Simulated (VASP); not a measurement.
Crystal: HfO2.

```xyz
6
Lattice="4.8135 0.0000 0.0000 0.0000 4.8135 0.0000 0.0000 0.0000 3.2054" Properties=species:S:1:pos:R:3 pbc="T T T"
Hf    0.0000    0.0000    0.0000
Hf    2.4068    2.4068    1.6027
O     0.9384    3.8751    1.6027
O     1.4683    1.4683    0.0000
O     3.3452    3.3452    0.0000
O     3.8751    0.9384    1.6027
```

| Item | Value |
| --- | --- |
| Program | VASP 6.6.1 |
| Task | relaxation of cell and atoms |
| Functional | BLYP |
| Dispersion | D3(BJ) |
| Potentials or basis | VASP PAW PBE potentials, release 64 (Hf_pv, O) |
| Cutoff | 600 eV |
| k mesh | 6 × 6 × 8 |
| Occupations | gaussian, width 0.01 eV |
| Spin | no spin polarisation |

At the start: pressure 5.0 GPa; volume 12.38 Å³/atom.

Q: Where does the relaxation end?

A: Over 3 steps the energy falls by 4.1 meV/atom and the volume is 12.64 Å³/atom (+2.1 %); space group P4_2/mnm (No. 136, to 0.1 Å) before and after.

The path:
```tsv
step	energy change (eV)	largest force (eV/Å)	pressure (GPa)	volume (Å³)
1	0.0000	0.1162	5.02	74.27
2	0.0427	0.1965	-7.38	78.52
3	-0.0248	0.0154	-0.02	75.84
```

Final structure:
```
Hf O
1.0
     4.84387    0.00000    0.00000
     0.00000    4.84387    0.00000
     0.00000    0.00000    3.23222
Hf O
2 4
Cartesian
  0.0000 0.0000 0.0000
  2.4219 2.4219 1.6161
  0.9459 3.8980 1.6161
  1.4761 1.4761 0.0000
  3.3678 3.3678 0.0000
  3.8980 0.9459 1.6161
```

Caveat: the PAW data sets were made with another functional, which shifts forces and pressure a little.

The BLYP+D3(BJ) cell relaxation behind this (6 atoms in its input) needed 6.1 min (wall time) on one MPI rank of virtual AMD Turin. The command was `mpirun -np 1 vasp_std > vasp.out`. The host was shared with other jobs.
